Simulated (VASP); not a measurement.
A run of VASP 6.6.1:

The input INCAR:

```
SYSTEM = AcSiPd
  PREC = Accurate
  ENCUT = 520
  EDIFF = 1E-6
  ISMEAR = 0
  SIGMA = 0.05
  LREAL = .False.
  LASPH = .True.
  NELM = 100
  ALGO = Normal
  ISIF = 2
  LWAVE = .False.
  LCHARG = .True.
  GGA = PS
  LELF = .True.
  LVHAR = .True.
  NBANDS = 20
```

KPOINTS

```
regular mesh
0
Gamma
  8 8 8
  0 0 0
```

The input POSCAR:

```
AcSiPd
1.0
    4.2449545630      0.0000000000      0.0000000000
   -2.1224772815      3.6762384895      0.0000000000
    0.0000000000      0.0000000000      4.5061851681
Ac Pd Si
1 1 1
Direct
    0.0000000000      0.0000000000      0.0000000000
    0.6666666667      0.3333333333      0.5000000000
    0.3333333333      0.6666666667      0.5000000000
```

Potentials or basis: VASP PAW PBE potentials, release 64 (Ac, Pd, Si).

Command:

```bash
$ cat potpaw_PBE.64/Ac/POTCAR potpaw_PBE.64/Pd/POTCAR potpaw_PBE.64/Si/POTCAR > POTCAR
$ mpirun -np 1 vasp_std > vasp.out
```

Hardware: 1 thread of Intel(R) Xeon(R) 6975P-C (Granite Rapids), on a shared host.

**Question.** Estimate the wall time of this run.

**Answer.** Wall time 27 s on 1 thread of Intel(R) Xeon(R) 6975P-C (Granite Rapids), on a shared host, peak memory 0.25 GiB. Counts: scf iterations 14, k points 50.
